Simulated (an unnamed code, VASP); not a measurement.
**Two plane-wave programs on Cu**

```
Cu
1.0
     0.00000    1.75921    1.75921
     1.75921    0.00000    1.75921
     1.75921    1.75921    0.00000
Cu
1
Direct
  0.00000 0.00000 0.00000
```

Alike in both runs: functional LDA; k mesh 20 × 20 × 20; occupations fermi-dirac, width 0.15 eV; no spin polarisation.

The unnamed code relaxed the structure, and its values are those at the end. VASP's run is a single point on that final structure, the one shown.

```csv
,VASP,unnamed code
version,VASP 6.6.1,unnamed code
potentials or method,"VASP PAW LDA potentials, release 64 (Cu), cutoff 520 eV","scalar-relativistic, plane waves, PAW"
valence electrons in the cell,11,19
```

The unnamed code gave:

| Quantity | Value |
| --- | --- |
| gap on the k mesh at the Fermi level (eV) | none |
| pressure (GPa) | 0.0 |

Which values does VASP return?

gap on the k mesh at the Fermi level (eV): none; pressure (GPa): 0.9.

LDA's correlation is that of Perdew and Zunger in VASP and of Perdew and Wang (1992) in the unnamed code. A gap of «none» marks a metal or a gap that the smearing closes. VASP's potentials hold 11 valence electrons a cell and the unnamed code's 19, so a difference there can come from the potentials and not from the codes.

Time and hardware:

- unnamed code: 1.7 s of wall time on 4 threads of an Arm Neoverse V2, started by `dft run input.yaml --threads 4 --pin off --max-ram 10240MiB --backend cpu --events-out ev --progress --plain --runs-dir out`.

Each time is that of a single run on a shared host, so it is rough. The unnamed code's time covers its whole relaxation, of 2 steps. The unnamed code was a development build. These times show the scale of the cost.
